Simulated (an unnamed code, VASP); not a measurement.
# Ti4C3: VASP beside the unnamed code

File INCAR:

```
PREC     = Accurate       # precision mode
ENCUT    = 520            # plane-wave cutoff, eV
EDIFF    = 1E-6           # SCF threshold, eV
ISMEAR   = 0              # smearing method
SIGMA    = 0.1            # smearing width, eV
LREAL    = False          # projectors in reciprocal space
LASPH    = True           # aspherical terms in the spheres
NELM     = 60             # most SCF steps
ALGO     = Normal         # electronic algorithm
ISIF     = 2              # what is computed and relaxed
LWAVE    = False          # write WAVECAR
LCHARG   = False          # write CHGCAR
GGA      = PE             # functional
NBANDS   = 39             # bands
```

File KPOINTS:

```
regular mesh
0
Gamma
  10 10 10
```

The input POSCAR:

```
Ti4C3
1.0
    4.1769437253      0.0000000000      0.0000000000
    0.0000000000      4.1769437253      0.0000000000
    0.0000000000      0.0000000000      4.1769437253
Ti C
4 3
Direct
    0.0000000000      0.0000000000      0.0000000000
    0.0000000000      0.5000000000      0.5000000000
    0.5000000000      0.0000000000      0.5000000000
    0.5000000000      0.5000000000      0.0000000000
    0.5000000000      0.0000000000      0.0000000000
    0.0000000000      0.5000000000      0.0000000000
    0.0000000000      0.0000000000      0.5000000000
```

Input for the unnamed code:

```yaml
crystal:
  lattice:
    - [4.1769437253, 0.0, 0.0]
    - [0.0, 4.1769437253, 0.0]
    - [0.0, 0.0, 4.1769437253]
  atoms:
    - { symbol: Ti, position: [0.0, 0.0, 0.0] }
    - { symbol: Ti, position: [0.0, 0.5, 0.5] }
    - { symbol: Ti, position: [0.5, 0.0, 0.5] }
    - { symbol: Ti, position: [0.5, 0.5, 0.0] }
    - { symbol: C, position: [0.5, 0.0, 0.0] }
    - { symbol: C, position: [0.0, 0.5, 0.0] }
    - { symbol: C, position: [0.0, 0.0, 0.5] }
basis:
  ecutwfc: 420
kpoints:
  mp_grid: { grid: [10, 10, 10] }
hamiltonian:
  xc: pbe
scf:
  occupations: { method: gaussian, width: 0.1 }
output:
  forces: true
  stress: true
  eigenvalues: true
```

Alike in both runs: task single point; functional PBE; k mesh 10 × 10 × 10; occupations gaussian, width 0.1 eV; no spin polarisation.

|  | VASP | unnamed code |
| --- | --- | --- |
| version | VASP 6.6.1 | unnamed code |
| potentials or method | VASP PAW PBE potentials, release 64 (Ti_sv, C) | scalar-relativistic, plane waves, PAW |
| plane-wave cutoff (eV) | 520 | 420 |
| valence electrons in the cell | 60 | 60 |

```csv
,VASP,unnamed code,unnamed code less VASP
gap on the k mesh at the Fermi level (eV),none,none,-
pressure (GPa),24.8,24.8,-0.06
```

A gap of «none» marks a metal or a gap that the smearing closes.

Run times:

- unnamed code: 4.3 s of wall time on 1 thread of an Intel Xeon 6975P-C (Granite Rapids), started by `dft run input.yaml --threads 1 --pin off --max-ram 2048MiB --backend cpu --events-out ev --progress --plain --runs-dir out`.

Each run was timed once on a shared host, so it is rough. A run may also have computed things that aren't shown. The unnamed code was a development build.
